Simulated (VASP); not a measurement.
Wanted: the native input for a VASP 6.6.1 run.

```yaml
Task: single point
Functional: PBE
Potentials_or_basis: VASP PAW PBE potentials, release 64 (Fe)
Cutoff: 600 eV
k_mesh: 17 × 17 × 10
Occupations: fermi-dirac, width 0.08 eV
Spin: no spin polarisation
Dipole_correction: no
Further_INCAR_settings: ALGO = Normal; EDIFF = 1e-06; NBANDS = 15
```

The structure of Fe lies in POSCAR:

```
Fe
1.0
    2.4341575853      0.0000000000      0.0000000000
   -1.2170787927      2.1080423057      0.0000000000
    0.0000000000      0.0000000000      3.8035151253
Fe
2
Direct
    0.3333333333      0.6666666667      0.2500000000
    0.6666666667      0.3333333333      0.7500000000
```

This isn't the form of Fe at room conditions, which is bcc.

This cell differs from its parent crystal: zz strain of -1 %.

The input as run:

INCAR

```
ALGO = Normal ; EDIFF = 1E-6
ENCUT = 600 ; GGA = PE
GGA_COMPAT = False ; ISIF = 2
ISMEAR = -1 ; LASPH = True
LCHARG = False ; LREAL = False
LWAVE = False ; NBANDS = 15
NELM = 120 ; PREC = Accurate
SIGMA = 0.08
```

KPOINTS

```
k-points
0
Gamma
  17 17 10
```

Potentials or basis: VASP PAW PBE potentials, release 64 (Fe).

The run is started by

```bash
$ cat potpaw_PBE.64/Fe/POTCAR > POTCAR
$ mpirun -np 1 vasp_std > vasp.out
```

Results of the run:

The pressure is 13.6 GPa and the band gap on the k mesh is zero (bands 8 and 9 overlap by 1.90 eV).

Caveat: the cell differs from its parent crystal (zz strain of -1 %); the cell stands under pressure; the run has no spin polarisation.

It took 31 s on 1 thread of AMD EPYC 9R45 96-Core Processor (Zen 5), on a shared host, peak memory 0.15 GiB.
